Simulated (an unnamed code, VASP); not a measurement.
## NaH in VASP and in the unnamed code

File INCAR:

```
SYSTEM = NaH
PREC     = Accurate       ! precision mode
ENCUT    = 600            ! plane-wave cutoff, eV
EDIFF    = 1E-6           ! SCF threshold, eV
ISMEAR   = 0              ! smearing method
SIGMA    = 0.02           ! smearing width, eV
LREAL    = .False.        ! projectors in reciprocal space
LASPH    = .True.         ! aspherical terms in the spheres
NELM     = 80             ! most SCF steps
ALGO     = Normal         ! electronic algorithm
ISIF     = 3              ! what is computed and relaxed
LWAVE    = .False.        ! write WAVECAR
LCHARG   = .False.        ! write CHGCAR
GGA      = PE             ! functional
IBRION   = 2              ! ionic algorithm
NSW      = 65             ! ionic steps
EDIFFG   = -0.01          ! ionic threshold
```

Contents of KPOINTS:

```
regular mesh
0
Gamma
  9 9 3
  0 0 0
```

The input POSCAR:

```
NaH
1.0
    3.4151727150      0.0000000000      0.0000000000
   -1.7075863575      2.9576263295      0.0000000000
    0.0000000000      0.0000000000     11.1539328928
Na H
4 4
Direct
    0.0000000000      0.0000000000      0.0000000000
    0.3333333333      0.6666666667      0.2500000000
    0.0000000000      0.0000000000      0.5000000000
    0.6666666667      0.3333333333      0.7500000000
    0.6666666667      0.3333333333      0.1250000000
    0.6666666667      0.3333333333      0.3750000000
    0.3333333333      0.6666666667      0.6250000000
    0.3333333333      0.6666666667      0.8750000000
```

Input for the unnamed code:

```yaml
crystal:
  lattice:
    - [3.415172715, 0.0, 0.0]
    - [-1.7075863575, 2.9576263295, 0.0]
    - [0.0, 0.0, 11.1539328928]
  atoms:
    - { symbol: Na, position: [0.0, 0.0, 0.0] }
    - { symbol: H, position: [0.6666666667, 0.3333333333, 0.125] }
    - { symbol: Na, position: [0.3333333333, 0.6666666667, 0.25] }
    - { symbol: H, position: [0.6666666667, 0.3333333333, 0.375] }
    - { symbol: Na, position: [0.0, 0.0, 0.5] }
    - { symbol: H, position: [0.3333333333, 0.6666666667, 0.625] }
    - { symbol: Na, position: [0.6666666667, 0.3333333333, 0.75] }
    - { symbol: H, position: [0.3333333333, 0.6666666667, 0.875] }
basis:
  ecutwfc: 420
kpoints:
  mp_grid: { grid: [9, 9, 3] }
hamiltonian:
  xc: pbe
scf:
  occupations: { method: gaussian, width: 0.02 }
output:
  forces: true
  stress: true
  eigenvalues: true
  populations: true
  write_density: true
  write_potential: true
  elf: true
  volumetric_format: npy
relax:
  adjacent_minimum: "off"
  f_tol: 0.01
  max_steps: 45
  cell: { stress_tol: 0.05 }
```

Alike in both runs: task relaxation of cell and atoms; functional PBE; k mesh 9 × 9 × 3; occupations gaussian, width 0.02 eV; no spin polarisation.

```csv
,VASP,unnamed code
version,VASP 6.6.1,unnamed code
potentials or method,"VASP PAW PBE potentials, release 64 (Na_pv, H)","scalar-relativistic, plane waves, PAW"
plane-wave cutoff (eV),600,420
valence electrons in the cell,32,40
```

The unnamed code gave:

| Quantity | Value |
| --- | --- |
| gap on the k mesh at the Fermi level, each at its own relaxed structure (eV) | 3.19 |
| relaxed volume (Å³/atom) | 14.20 |

Problem. Estimate VASP's values.

Solution. gap on the k mesh at the Fermi level, each at its own relaxed structure (eV): 3.19; relaxed volume (Å³/atom): 14.18.

VASP's potentials hold 32 valence electrons a cell and the unnamed code's 40, so a difference there can come from the potentials and not from the codes.

How long it took:

|  | VASP | unnamed code |
| --- | --- | --- |
| wall time | not given | 18 s |
| run on | 1 core | 1 thread |
| processor | AMD EPYC 9R45 (Zen 5) | Arm Neoverse V1 |
| launch command | `mpirun -np 1 vasp_std > vasp.out` | `dft run input.yaml --threads 1 --pin off --max-ram 2560MiB --backend cpu --events-out ev --progress --plain --runs-dir out` |

Each time is that of a single run on a host shared with other jobs, which can slow it. The unnamed code's time covers its whole relaxation, of 5 steps. The unnamed code was a development build. These times show the scale of the cost.
